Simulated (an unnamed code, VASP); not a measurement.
## SrTiO3: VASP beside the unnamed code

```
CELL_PARAMETERS angstrom
-2.52879 2.68496 3.78706
2.68496 -2.52879 3.78706
2.63855 2.63855 -3.67730
ATOMIC_POSITIONS crystal
Sr 0.75000 0.25000 0.50000
Sr 0.25000 0.75000 0.50000
Ti 0.00000 0.00000 0.00000
Ti 0.50000 0.50000 0.00000
O 0.25000 0.25000 0.00000
O 0.75000 0.75000 0.00000
O 0.72528 0.22528 0.95056
O 0.22528 0.27472 0.50000
O 0.27472 0.77472 0.04944
O 0.77472 0.72528 0.50000
```

Change from the starting cell: equal engineering shear yz, xz and xy +0.0400, equal normal strain along x, y and z -0.0300.

Alike in both runs: task single point; functional PBEsol; k mesh 8 × 8 × 8; occupations gaussian, width 0.05 eV; no spin polarisation.

```csv
,VASP,unnamed code
version,VASP 6.6.1,unnamed code
potentials or method,"VASP PAW PBE potentials, release 64 (Sr_sv, Ti_sv, O)","scalar-relativistic, plane waves, PAW"
plane-wave cutoff (eV),520,520
valence electrons in the cell,80,80
```

The unnamed code gave:

* gap on the k mesh at the Fermi level (eV): 2.01
* least direct gap on the mesh (eV): 2.02
* pressure (GPa): 21.7
* traceless stress, the component that is largest in VASP (GPa): -7.29
* rms of the force components (eV/Å): 0.065

What did VASP give for the same quantities?

gap on the k mesh at the Fermi level (eV): 1.96; least direct gap on the mesh (eV): 1.98; pressure (GPa): 22.5; traceless stress, the component that is largest in VASP (GPa): -7.34; rms of the force components (eV/Å): 0.066.

VASP's potentials were made for PBE, not for PBEsol, and the unnamed code warns of the same on its side. Atom by atom the forces differ by 0.006 eV/Å (rms over components). With one functional, cell and mesh, what is left measures potentials, basis and numerics.

Time and hardware:

|  | VASP | unnamed code |
| --- | --- | --- |
| wall time | not given | 36 s |
| run on | 1 core | 4 threads |
| processor | Intel Xeon Platinum 8259CL (Skylake/Cascade Lake) | Arm Neoverse N1 |
| launch command | `mpirun -np 1 vasp_std > vasp.out` | `dft run input.yaml --threads 4 --pin off --max-ram 8192MiB --backend cpu --events-out ev --progress --plain --runs-dir out` |

Each time is that of a single run on a shared host, so it is rough. A run may also have computed things that aren't shown. The unnamed code was a development build.
